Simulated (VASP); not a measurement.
Wanted: the native input for a VASP 6.6.1 run.

* Task: relaxation of cell and atoms
* Functional: PBE
* Potentials or basis: VASP PAW PBE potentials, release 64 (Hf_pv, Ti_sv, Ge_d)
* Cutoff: 600 eV
* k mesh: 4 × 4 × 4
* Occupations: gaussian, width 0.2 eV
* Spin: no spin polarisation
* Dipole correction: no
* Further INCAR settings: ALGO = Normal; EDIFF = 1e-06; IBRION = 2; EDIFFG = -0.08; NSW = 36; ISIF = 3

The structure of Hf2Ti2Ge3 lies in POSCAR:

```
Hf2Ti2Ge3
1.0
    2.6936010700      1.5551513000      4.3986340800
   -2.6936010700      1.5551513000      4.3986340800
    0.0000000000     -3.1103026100      4.3986340800
Hf Ti Ge
2 2 3
Direct
    0.0000000000      0.0000000000      0.0000000000
    0.5000000000      0.5000000000      0.5000000000
    0.7149999700      0.7149999700      0.7149999700
    0.2850000300      0.2850000300      0.2850000300
    0.5000000000      0.0000000000      0.0000000000
    0.0000000000      0.0000000000      0.5000000000
    0.0000000000      0.5000000000      0.0000000000
```

The cell was generated, and may not be a known phase.

One way to write it, as run:

INCAR

```
PREC = Accurate ; ENCUT = 600
EDIFF = 1E-6 ; ISMEAR = 0
SIGMA = 0.2 ; LREAL = False
LASPH = True ; NELM = 100
ALGO = Normal ; ISIF = 3
LWAVE = False ; LCHARG = False
GGA = PE ; IBRION = 2
NSW = 36 ; EDIFFG = -0.08
```

KPOINTS

```
regular mesh
0
Gamma
  4 4 4
```

Potentials or basis: VASP PAW PBE potentials, release 64 (Hf_pv, Ti_sv, Ge_d).

Command:

```sh
$ cat potpaw_PBE.64/Hf_pv/POTCAR potpaw_PBE.64/Ti_sv/POTCAR potpaw_PBE.64/Ge_d/POTCAR > POTCAR
$ mpirun -np 1 vasp_std > vasp.out
```

Results of the run:

```json
{
 "Relaxed volume": "18.49 Å³/atom",
 "Relaxed cell": "a = 5.819 Å, b = 5.819 Å, c = 5.819 Å, α = 56.91°, β = 56.91°, γ = 56.91°",
 "Space group after relaxing (to 0.1 Å)": "R-3m (No. 166)",
 "Energy gained by relaxing": "576.6 meV/atom",
 "Ionic steps": "10",
 "Pressure after relaxing": "0.0 GPa",
 "Largest force after relaxing": "0.052 eV/Å",
 "Band gap on the k mesh": "zero (bands 43 and 44 overlap by 1.12 eV)"
}
```

Caveat: the volume moved by over 15 % at a fixed basis, so the end points are rough; spin-orbit coupling is left out, which moves the levels of the heavy elements; the relaxation stopped at a loose force limit of 0.08 eV/Å, so its end isn't a converged minimum.

Wall time 16 min on 1 thread of AMD EPYC 7R13 Processor (Zen 3), on a shared host, peak memory 0.36 GiB.
